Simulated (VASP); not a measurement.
# WSeS: single point with PBEsol+D3(BJ)

WSeS, a slab with vacuum:

```
S W Se
1.0
     3.26480    0.00000    0.00000
    -1.63240    2.82740    0.00000
     0.00000    0.00000   26.00000
S W Se
1 1 1
Direct
  0.66667 0.33333 0.30141
  0.33333 0.66667 0.35947
  0.66667 0.33333 0.42392
```

```yaml
Program: VASP 6.6.1
Task: single point
Functional: PBEsol
Dispersion: D3(BJ)
Potentials_or_basis: VASP PAW PBE potentials, release 64 (S, W_sv, Se)
Cutoff: 400 eV
k_mesh: 12 × 12 × 1
Occupations: gaussian, width 0.04 eV
Spin: no spin polarisation
Dipole_correction: yes
Further_INCAR_settings: ALGO = Normal; EDIFF = 1e-06; NBANDS = 20; NELMDL = -8
```

- Largest force: 0.163 eV/Å
- Band gap on the k mesh: 1.48 eV (least direct gap 1.58 eV)
- Dispersion energy per atom: -0.260 eV

Forces in eV/Å, atoms in the order of the input:
```
S    0.000  0.000 -0.034
W    0.000  0.000 -0.129
Se   0.000  0.000  0.163
```

Levels at points of the mesh, in eV from the valence-band top:
```
           k point  band 10  band 11  band 12  band 13  band 14  band 15  band 16  band 17
(0.00, 0.00, 0.00)    -2.13    -1.48    -1.48     0.00     2.83     2.83     3.15     3.15
(0.50, 0.00, 0.00)    -3.37    -2.07    -1.20    -0.96     2.46     2.87     3.78     4.60
```

It took 3.2 min on 1 thread of Intel Xeon 8481C, with other jobs on the host, peak memory 0.34 GiB.

Caveat: the PAW data sets were made with another functional, which shifts forces and pressure a little; spin-orbit coupling is left out, which moves the levels of the heavy elements.
